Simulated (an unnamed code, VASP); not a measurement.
## Two plane-wave programs on Si

The input INCAR:

```
PREC = Accurate
ENCUT = 600
EDIFF = 1E-7
ISMEAR = 0
SIGMA = 0.1
LREAL = False
LASPH = True
NELM = 60
ALGO = Normal
ISIF = 3
LWAVE = False
LCHARG = False
GGA = PE
IBRION = 2
NSW = 100
EDIFFG = -0.01
```

Contents of KPOINTS:

```
Automatic mesh
0
Gamma
  18 18 18
```

The input POSCAR:

```
Si
1.0
   -1.7451398906      1.7451398906      5.0988753730
    1.7451398906     -1.7451398906      5.0988753730
    1.7451398906      1.7451398906     -5.0988753730
Si
4
Direct
    0.7863204422      0.7863204422      0.0000000000
    0.5363204422      0.0363204422      0.5000000000
    0.2136795578      0.2136795578      0.0000000000
    0.9636795578      0.4636795578      0.5000000000
```

Input for the unnamed code:

```yaml
crystal:
  lattice:
    - [-1.7451398906, 1.7451398906, 5.098875373]
    - [1.7451398906, -1.7451398906, 5.098875373]
    - [1.7451398906, 1.7451398906, -5.098875373]
  atoms:
    - { symbol: Si, position: [0.7863204422, 0.7863204422, 0.0] }
    - { symbol: Si, position: [0.5363204422, 0.0363204422, 0.5] }
    - { symbol: Si, position: [0.2136795578, 0.2136795578, 0.0] }
    - { symbol: Si, position: [0.9636795578, 0.4636795578, 0.5] }
basis:
  ecutwfc: 420
kpoints:
  mp_grid: { grid: [18, 18, 18] }
hamiltonian:
  xc: pbe
scf:
  occupations: { method: gaussian, width: 0.1 }
output:
  forces: true
  stress: true
  eigenvalues: true
relax:
  adjacent_minimum: "off"
  f_tol: 0.01
  max_steps: 80
  cell: { stress_tol: 0.05 }
```

Alike in both runs: task relaxation of cell and atoms; functional PBE; k mesh 18 × 18 × 18; occupations gaussian, width 0.1 eV; no spin polarisation.

|  | VASP | unnamed code |
| --- | --- | --- |
| version | VASP 6.6.1 | unnamed code |
| potentials or method | VASP PAW PBE potentials, release 64 (Si) | scalar-relativistic, plane waves, PAW |
| plane-wave cutoff (eV) | 600 | 420 |
| valence electrons in the cell | 16 | 16 |

The unnamed code gave:

| Property | Result |
| --- | --- |
| gap on the k mesh at the Fermi level, each at its own relaxed structure (eV) | none |
| relaxed volume (Å³/atom) | 15.69 |
| relaxed length of the cell vector where the two differ most in proportion (Å) | 5.840 |

Problem. What did VASP give for the same quantities?

Solution. gap on the k mesh at the Fermi level, each at its own relaxed structure (eV): none; relaxed volume (Å³/atom): 15.70; relaxed length of the cell vector where the two differ most in proportion (Å): 5.844.

A gap of «none» marks a metal or a gap that the smearing closes.

Run times:

- unnamed code: 177 s of wall time on 1 thread of an Arm Neoverse V1, started by `dft run input.yaml --threads 1 --pin off --max-ram 2560MiB --backend cpu --events-out ev --progress --plain --runs-dir out`.

Each time is that of a single run on a shared host, so it is rough. The unnamed code's time covers its whole relaxation, of 8 steps. The unnamed code was a development build.
